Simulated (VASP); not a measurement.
Write the native input for VASP 6.6.1 that does the following.

| Quantity | Value |
| --- | --- |
| Task | single point |
| Functional | PBE |
| Potentials or basis | VASP PAW PBE potentials, release 64 (Si, Sn_d) |
| Cutoff | 500 eV |
| k mesh | 6 × 6 × 1 |
| Occupations | gaussian, width 0.1 eV |
| Spin | no spin polarisation |
| Dipole correction | no |
| Further INCAR settings | ALGO = Normal; EDIFF = 1e-06; NBANDS = 41 |

The structure of SiSn2 lies in POSCAR:

```
SiSn2
1.0
    3.2351875500      0.0000000000      0.0000000000
   -1.6175937800      2.8017546100      0.0000000000
    0.0000000000      0.0000000000     15.7408526800
Si Sn
2 4
Direct
    0.3333333300      0.6666666700      0.6666666700
    0.3333333300      0.6666666700      0.3333333300
    0.6666666700      0.3333333300      0.8333333300
    0.6666666700      0.3333333300      0.1666666700
    0.6666666700      0.3333333300      0.5000000000
    0.3333333300      0.6666666700      0.0000000000
```

These files were run (other wordings do the same):

INCAR

```
ALGO = Normal ; EDIFF = 1E-6
ENCUT = 500 ; GGA = PE
GGA_COMPAT = False ; ISIF = 2
ISMEAR = 0 ; LASPH = True
LCHARG = False ; LREAL = False
LWAVE = False ; NBANDS = 41
NELM = 120 ; PREC = Accurate
SIGMA = 0.1
```

KPOINTS

```
k-points
0
Gamma
  6 6 1
```

Potentials or basis: VASP PAW PBE potentials, release 64 (Si, Sn_d).

Launch:

```bash
$ cat potpaw_PBE.64/Si/POTCAR potpaw_PBE.64/Sn_d/POTCAR > POTCAR
$ mpirun -np 1 vasp_std > vasp.out
```

It gave:

- Pressure: 1.9 GPa
- Largest force: 0.978 eV/Å
- Band gap on the k mesh: zero (bands 32 and 33 overlap by 7.58 eV)

Caveat: the k points lie up to 0.40 Å⁻¹ apart, too coarse for converged energies and pressures of a metal; spin-orbit coupling is left out, which moves the levels of the heavy elements.

Wall time 39 s on 1 thread of Intel Xeon 8481C (shared host), peak memory 0.24 GiB.
